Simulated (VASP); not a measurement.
# KHgF2 (P6/mmm) in VASP: relaxation of cell and atoms with PBE

Aim: the relaxation of cell and atoms of KHgF2 with PBE.

All numbers are computed with VASP 6.6.1; they aren't measurements. Logs are shortened: lines on timing, memory, paths and dates and some standing lists are left out, and cuts for length are marked.

## 1. The cell of the first run

The structure is hexagonal, space group P6/mmm (No. 191). The conventional cell has a = 4.917 Å, b = 4.917 Å, c = 9.206 Å, α = 90.00°, β = 90.00°, γ = 120.00°. Within 3.1 Å of K (site symmetry 6/mmm) lie 2 F at 2.36 Å. Hg (site symmetry 6/mmm) has 2 F at 2.25 Å within 3.0 Å. Within 3.0 Å of F (site symmetry 6mm) lie 1 Hg at 2.25 Å and 1 K at 2.36 Å.

## 2. Relaxation of cell and atoms, PBE

INCAR reads:

```
ALGO     = Normal         # electronic algorithm
EDIFF    = 1E-6           # SCF threshold, eV
EDIFFG   = -0.01          # ionic threshold
ENCUT    = 600            # plane-wave cutoff, eV
GGA      = PE             # functional
IBRION   = 2              # ionic algorithm
ISIF     = 3              # what is computed and relaxed
ISMEAR   = 0              # smearing method
LASPH    = True           # aspherical terms in the spheres
LCHARG   = False          # write CHGCAR
LREAL    = False          # projectors in reciprocal space
LWAVE    = False          # write WAVECAR
NELM     = 100            # most SCF steps
NSW      = 100            # ionic steps
PREC     = Accurate       # precision mode
SIGMA    = 0.1            # smearing width, eV
```

KPOINTS reads:

```
k-points
0
Gamma
  12 12 6
```

POSCAR reads:

```
KHgF2
1.0
    4.9173859598      0.0000000000      0.0000000000
   -2.4586929799      4.2585811614      0.0000000000
    0.0000000000      0.0000000000      9.2059955491
K Hg F
1 1 2
Direct
    0.0000000000      0.0000000000      0.5000000000
    0.0000000000      0.0000000000      0.0000000000
    0.0000000000      0.0000000000      0.2440488260
    0.0000000000      0.0000000000      0.7559511740
```

Potentials or basis: VASP PAW PBE potentials, release 64 (K_sv, Hg, F).

On the command line:

```
$ cat potpaw_PBE.64/K_sv/POTCAR potpaw_PBE.64/Hg/POTCAR potpaw_PBE.64/F/POTCAR > POTCAR
$ mpirun -np 1 vasp_std > vasp.out
```

OUTCAR:

```text
EDIFF = 1E-6
   EDIFFG = -0.01
   ENCUT = 600
   GGA = PE
   IBRION = 2
   ISIF = 3
   ISMEAR = 0
   LASPH = True
   LREAL = False
   NELM = 100
   NSW = 100
   PREC = Accurate

 ion  position               nearest neighbor table
   1  0.000  0.000  0.500-   3 2.36   4 2.36
   2  0.000  0.000  0.000-   3 2.25   4 2.25
   3  0.000  0.000  0.244-   2 2.25   1 2.36
   4  0.000  0.000  0.756-   2 2.25   1 2.36

  LATTYP: Found a hexagonal cell.
 ALAT       =     4.9173859598
 C/A-ratio  =     1.8721319873

  Lattice vectors:

 A1 = (   4.9173859598,   0.0000000000,   0.0000000000)
 A2 = (  -2.4586929799,   4.2585811614,   0.0000000000)
 A3 = (   0.0000000000,   0.0000000000,   9.2059955491)

Analysis of symmetry for initial positions (statically):
=====================================================================
 Subroutine PRICEL returns:
 Original cell was already a primitive cell.

 Routine SETGRP: Setting up the symmetry group for a
 hexagonal supercell.

 Subroutine GETGRP returns: Found 24 space group operations
 (whereof 24 operations were pure point group operations)
 out of a pool of 24 trial point group operations.

The static configuration has the point symmetry D_6h.

Analysis of symmetry for dynamics (positions and initial velocities):
=====================================================================
 Subroutine PRICEL returns:
 Original cell was already a primitive cell.

 Routine SETGRP: Setting up the symmetry group for a
 hexagonal supercell.

 Subroutine GETGRP returns: Found 24 space group operations
 (whereof 24 operations were pure point group operations)
 out of a pool of 24 trial point group operations.

The dynamic configuration has the point symmetry D_6h.

 Subroutine INISYM returns: Found 24 space group operations
 (whereof 24 operations are pure point group operations),
 and found     1 'primitive' translations

----------------------------------------------------------------------------------------

                                     Primitive cell

  volume of cell :     192.7836

  direct lattice vectors                    reciprocal lattice vectors
     4.917385960  0.000000000  0.000000000     0.203360080  0.117409997  0.000000000
    -2.458692980  4.258581161  0.000000000     0.000000000  0.234819993  0.000000000
     0.000000000  0.000000000  9.205995549     0.000000000  0.000000000  0.108624862

  length of vectors
     4.917385960  4.917385960  9.205995549     0.234819993  0.234819993  0.108624862

  position of ions in fractional coordinates (direct lattice)
     0.000000000  0.000000000  0.500000000
     0.000000000  0.000000000  0.000000000
     0.000000000  0.000000000  0.244048826
     0.000000000  0.000000000  0.755951174

  ion indices of the primitive-cell ions
   primitive index   ion index
                 1           1
                 2           2
                 3           3
                 4           4

----------------------------------------------------------------------------------------

 KPOINTS: k-points

Automatic generation of k-mesh.
 Grid dimensions read from file:
 generate k-points for:   12   12    6

 Generating k-lattice:

  Cartesian coordinates                     Fractional coordinates (reciprocal lattice)
     0.016946673  0.009784166  0.000000000     0.083333333  0.000000000  0.000000000
     0.000000000  0.019568333  0.000000000     0.000000000  0.083333333  0.000000000
     0.000000000  0.000000000  0.018104144     0.000000000  0.000000000  0.166666667

  Length of vectors
     0.019568333  0.019568333  0.018104144

  Shift w.r.t. Gamma in fractional coordinates (k-lattice)
     0.000000000  0.000000000  0.000000000

 Subroutine IBZKPT returns following result:
 ===========================================

 Found     76 irreducible k-points:

 Following reciprocal coordinates:
            Coordinates               Weight
  0.000000  0.000000  0.000000      1.000000
  0.083333  0.000000  0.000000      6.000000
  0.166667  0.000000  0.000000      6.000000
  0.250000  0.000000  0.000000      6.000000
  0.333333  0.000000  0.000000      6.000000
  0.416667  0.000000  0.000000      6.000000
[... 16 lines left out ...]
  0.250000  0.000000  0.166667     12.000000
  0.333333  0.000000  0.166667     12.000000
 [... further k-points ...]
   k-points           NKPTS =     76   k-points in BZ     NKDIM =     76   number of bands    NBANDS=     21
   number of dos      NEDOS =    301   number of ions     NIONS =      4
   total plane-waves  NPLWV = 128000
   dimension x,y,z NGX =    40 NGY =   40 NGZ =   80
   dimension x,y,z NGXF=    80 NGYF=   80 NGZF=  160
   ions per type =               1   1   2
   NGX,Y,Z   is equivalent  to a cutoff of  13.52, 13.52, 14.45 a.u.
   NGXF,Y,Z  is equivalent  to a cutoff of  27.05, 27.05, 28.89 a.u.
 SYSTEM =  unknown system
   PREC   = accura    normal or accurate (medium, high low for compatibility)
   ISTART =      0    job   : 0-new  1-cont  2-samecut
   ICHARG =      2    charge: 1-file 2-atom 10-const
   ISPIN  =      1    spin polarized calculation?
   LNONCOLLINEAR =      F non collinear calculations
   LSORBIT =      F    spin-orbit coupling
   LASPH  =      T    aspherical Exc in radial PAW
   ENCUT  =  600.0 eV  44.10 Ry    6.64 a.u.   9.82  9.82 18.39*2*pi/ulx,y,z
   NELM   =    100;   NELMIN=  2; NELMDL= -5     # of ELM steps
   EDIFF  = 0.1E-05   stopping-criterion for ELM
   LREAL  =      F    real-space projection
   EDIFFG = -.1E-01   stopping-criterion for IOM
   NSW    =    100    number of steps for IOM
   IBRION =      2    ionic relax: 0-MD 1-quasi-New 2-CG
   NFREE  =      1    steps in history (QN), initial steepest desc. (CG)
   ISIF   =      3    stress and relaxation
   ISYM   =      2    0-nonsym 1-usesym 2-fastsym
   POTIM  = 0.5000    time-step for ionic-motion
   TEBEG  =    0.0;   TEEND  =   0.0 temperature during run
   PSTRESS=    0.0 pullay stress
   NELECT =      35.0000    total number of electrons
   NUPDOWN=      -1.0000    fix difference up-down
   EMIN   =  10.00;   EMAX   =-10.00  energy-range for DOS
   EFERMI =   0.00;   METHOD = LEGACY
   ISMEAR =     0;   SIGMA  =   0.10  broadening in eV -4-tet -1-fermi 0-gaus
   EFERMI_NEDOS =   21; number of points for ismear=-14 and -15
   IALGO  =     38    algorithm
   IMIX   =      4    mixing-type and parameters
     AMIX     =   0.40;   BMIX     =  1.00
     AMIX_MAG =   1.60;   BMIX_MAG =  1.00
  volume/ion in A,a.u.               =      48.20       325.24
  Fermi-wavevector in a.u.,A,eV,Ry     =   0.926988  1.751754 11.691582  0.859307
  Thomas-Fermi vector in A             =   2.053010
   LORBIT       =      0    0 simple, 1 ext, 2 COOP (PROOUT), +10 PAW based schemes
   GGA     = PE    functional components
   LHFCALC =     F    Hartree Fock is set to
   AEXX    =    0.0000 exact exchange contribution
   IVDW    =     0    specifies the selected vdW correction
   LEPSILON=     F    determine dielectric tensor
   LRPA    =     F    only Hartree local field effects (RPA)
 conjugate gradient relaxation of ions
 non-spin polarized calculation
 Gauss-broadening in eV      SIGMA  =   0.10
  energy-cutoff  :      600.00
  volume of cell :      192.78
 maximum number of plane-waves:      6468
 NGX is ok and might be reduce to    40
   NGX = 19   NGY = 19   NGZ = 37

--------------------------------------- Ionic step        1  -------------------------------------------

 number of electron      35.0000010 magnetization

 Free energy of the ion-electron system (eV)
  ---------------------------------------------------
  ext. energy  EPLUGINS =         0.00000000
  ---------------------------------------------------
  free energy    TOTEN  =       -10.37271549 eV

  energy without entropy =      -10.35670149  energy(sigma->0) =      -10.36470849

------------------------ aborting loop because EDIFF is reached ----------------------------------------

  FORCE on cell =-STRESS in cart. coord.  units (eV):
  Direction    XX          YY          ZZ          XY          YZ          ZX
  --------------------------------------------------------------------------------------
  -------------------------------------------------------------------------------------
  Total       -0.0382539     -0.0382539      0.3701995      0.0000000      0.0000000      0.0000000
  in kB       -0.3179187     -0.3179187      3.0766382      0.0000000      0.0000000      0.0000000
  external PRESSURE =       0.8136002 kB  Pullay stress =       0.0000000 kB
[... 99 lines left out ...]
  energy  without entropy=      -10.3571777975  energy(sigma->0) =      -10.36525503

--------------------------------------- Ionic step        4  -------------------------------------------

 number of electron      35.0000010 magnetization

 Free energy of the ion-electron system (eV)
  ---------------------------------------------------
  ext. energy  EPLUGINS =         0.00000000
  ---------------------------------------------------
  free energy    TOTEN  =       -10.37337867 eV

  energy without entropy =      -10.35724102  energy(sigma->0) =      -10.36530985

 E-fermi :  -2.0067     XC(G=0):  -5.1615

 val. band max:       -2.0224226086   @ k =   0.1667   0.1667   0.5000
 cond. band min:      -2.0033140037   @ k =   0.3333   0.0000   0.3333
 fundamental gap:      0.0191086049
 Fermi energy:        -2.0066643916

 k-point     1 :       0.0000    0.0000    0.0000
  band No.  band energies     occupation
      1     -32.6258      2.00000
      2     -24.0475      2.00000
      3     -24.0297      2.00000
      4     -16.2276      2.00000
      5     -16.2276      2.00000
      6     -15.8471      2.00000
[... 550 lines left out ...]
      5     -16.2333      2.00000
      6     -15.8473      2.00000
[... 13 lines left out ...]
     20       1.3222      0.00000
     21       2.4350      0.00000

 [... further k-points ...]
[... 5 lines left out ...]
  --------------------------------------------------------------------------------------
  -------------------------------------------------------------------------------------
  Total       -0.0371376     -0.0371376     -0.0134419      0.0000000     -0.0000000      0.0000000
  in kB       -0.3081653     -0.3081653     -0.1115395      0.0000000     -0.0000000      0.0000000
  external PRESSURE =      -0.2426234 kB  Pullay stress =       0.0000000 kB
[... 19 lines left out ...]
  FREE ENERGIE OF THE ION-ELECTRON SYSTEM (eV)
  ---------------------------------------------------
  free  energy   TOTEN  =       -10.3733786745 eV

  energy  without entropy=      -10.3572410216  energy(sigma->0) =      -10.36530985

 reached required accuracy - stopping structural energy minimisation
```

It took 19 min on 1 thread of AMD EPYC 7R43 (Zen 3), shared host; peak memory 0.61 GiB.

Results:

| Item | Value |
| --- | --- |
| Free energy | -10.3734 eV |
| Relaxed volume | 48.27 Å³/atom |
| Relaxed cell | a = 4.914 Å, b = 4.914 Å, c = 9.233 Å, α = 90.00°, β = 90.00°, γ = 120.00° |
| Space group after relaxing (to 0.05 Å) | P6/mmm (No. 191) |
| Energy gained by relaxing | 0.2 meV/atom |
| Ionic steps | 4 |
| Pressure after relaxing | 0.0 GPa |
| Largest force after relaxing | 0.009 eV/Å |

Forces on the atoms (eV/Å):
```
K    0.000  0.000  0.000
Hg   0.000  0.000  0.000
F    0.000  0.000  0.009
F    0.000  0.000 -0.009
```

The path:
```tsv
step	energy change (eV)	largest force (eV/Å)	pressure (GPa)	volume (Å³)
1	0.0000	0.0401	0.08	192.78
2	-0.0005	0.0068	-0.07	193.47
3	-0.0006	0.0169	-0.02	193.24
4	-0.0007	0.0085	-0.02	193.08
```

Final structure:
```
K Hg F
1.0
     4.91405    0.00000    0.00000
    -2.45702    4.25569    0.00000
     0.00000    0.00000    9.23277
K Hg F
1 1 2
Direct
  0.00000 0.00000 0.50000
  0.00000 0.00000 0.00000
  0.00000 0.00000 0.24428
  0.00000 0.00000 0.75572
```

Caveat: spin-orbit coupling is left out, which moves the levels of the heavy elements; an odd number of electrons without spin polarisation forces a metal; a magnetic or distorted state may lie lower.
